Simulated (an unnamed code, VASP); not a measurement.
**Two plane-wave programs on Na2GaOsC6N6**

INCAR

```
PREC = Accurate
ENCUT = 600
EDIFF = 1E-7
ISMEAR = 0
SIGMA = 0.1
LREAL = Auto
LASPH = T
NELM = 100
ALGO = Normal
ISIF = 3
LWAVE = F
LCHARG = F
GGA = PE
IBRION = 2
NSW = 100
EDIFFG = -0.01
```

File KPOINTS:

```
Automatic mesh
0
Gamma
  6 6 6
```

Contents of POSCAR:

```
Na2GaOsC6N6
1.0
    0.0000000000      5.2326624914      5.2326624914
    5.2326624914      0.0000000000      5.2326624914
    5.2326624914      5.2326624914      0.0000000000
Na Ga Os C N
2 1 1 6 6
Direct
    0.2500000000      0.2500000000      0.2500000000
    0.7500000000      0.7500000000      0.7500000000
    0.5000000000      0.5000000000      0.5000000000
    0.0000000000      0.0000000000      0.0000000000
    0.8068881016      0.1931118984      0.1931118984
    0.1931118984      0.8068881016      0.1931118984
    0.1931118984      0.1931118984      0.8068881016
    0.1931118984      0.8068881016      0.8068881016
    0.8068881016      0.1931118984      0.8068881016
    0.8068881016      0.8068881016      0.1931118984
    0.6945747018      0.3054252982      0.3054252982
    0.3054252982      0.6945747018      0.3054252982
    0.3054252982      0.3054252982      0.6945747018
    0.3054252982      0.6945747018      0.6945747018
    0.6945747018      0.3054252982      0.6945747018
    0.6945747018      0.6945747018      0.3054252982
```

Input for the unnamed code:

```yaml
crystal:
  lattice:
    - [0.0, 5.2326624914, 5.2326624914]
    - [5.2326624914, 0.0, 5.2326624914]
    - [5.2326624914, 5.2326624914, 0.0]
  atoms:
    - { symbol: Na, position: [0.25, 0.25, 0.25] }
    - { symbol: Na, position: [0.75, 0.75, 0.75] }
    - { symbol: Ga, position: [0.5, 0.5, 0.5] }
    - { symbol: Os, position: [0.0, 0.0, 0.0] }
    - { symbol: C, position: [0.8068881016, 0.1931118984, 0.1931118984] }
    - { symbol: C, position: [0.1931118984, 0.8068881016, 0.1931118984] }
    - { symbol: C, position: [0.1931118984, 0.1931118984, 0.8068881016] }
    - { symbol: C, position: [0.1931118984, 0.8068881016, 0.8068881016] }
    - { symbol: C, position: [0.8068881016, 0.1931118984, 0.8068881016] }
    - { symbol: C, position: [0.8068881016, 0.8068881016, 0.1931118984] }
    - { symbol: "N", position: [0.6945747018, 0.3054252982, 0.3054252982] }
    - { symbol: "N", position: [0.3054252982, 0.6945747018, 0.3054252982] }
    - { symbol: "N", position: [0.3054252982, 0.3054252982, 0.6945747018] }
    - { symbol: "N", position: [0.3054252982, 0.6945747018, 0.6945747018] }
    - { symbol: "N", position: [0.6945747018, 0.3054252982, 0.6945747018] }
    - { symbol: "N", position: [0.6945747018, 0.6945747018, 0.3054252982] }
basis:
  ecutwfc: 420
kpoints:
  mp_grid: { grid: [6, 6, 6] }
hamiltonian:
  xc: pbe
scf:
  occupations: { method: gaussian, width: 0.1 }
output:
  forces: true
  stress: true
  eigenvalues: true
  write_density: true
  write_potential: true
  elf: true
  volumetric_format: npy
relax:
  adjacent_minimum: "off"
  f_tol: 0.01
  max_steps: 80
  cell: { stress_tol: 0.05 }
```

Alike in both runs: task relaxation of cell and atoms; functional PBE; k mesh 6 × 6 × 6; occupations gaussian, width 0.1 eV; no spin polarisation.

```csv
,VASP,unnamed code
version,VASP 6.6.1,unnamed code
potentials or method,"VASP PAW PBE potentials, release 64 (Na_pv, Ga_d, Os, C, N)","scalar-relativistic, plane waves, PAW"
plane-wave cutoff (eV),600,420
valence electrons in the cell,89,101
```

VASP gave:

| Quantity | Value |
| --- | --- |
| gap on the k mesh at the Fermi level, each at its own relaxed structure (eV) | none |
| relaxed volume (Å³/atom) | 17.95 |
| relaxed length of the cell vector where the two differ most in proportion (Å) | 7.406 |

**Question.** What did the unnamed code give for the same quantities?

**Answer.** gap on the k mesh at the Fermi level, each at its own relaxed structure (eV): none; relaxed volume (Å³/atom): 17.91; relaxed length of the cell vector where the two differ most in proportion (Å): 7.400.

A gap of «none» marks a metal or a gap that the smearing closes. VASP's potentials hold 89 valence electrons a cell and the unnamed code's 101, so a difference there can come from the potentials and not from the codes.

Spin-orbit coupling is off throughout. Noted on VASP's run: the standard files for N, O and F lose accuracy on very short bonds.

Cost of the runs:

- unnamed code: 40 s of wall time on 1 thread of an Intel Xeon Platinum 8488C (Sapphire Rapids), started by `dft run input.yaml --threads 1 --pin off --max-ram 2560MiB --backend cpu --events-out ev --progress --plain --runs-dir out`.

Each run was timed once on a host shared with other jobs, which can slow it. The unnamed code's time covers its whole relaxation, of 3 steps. The unnamed code was a development build.
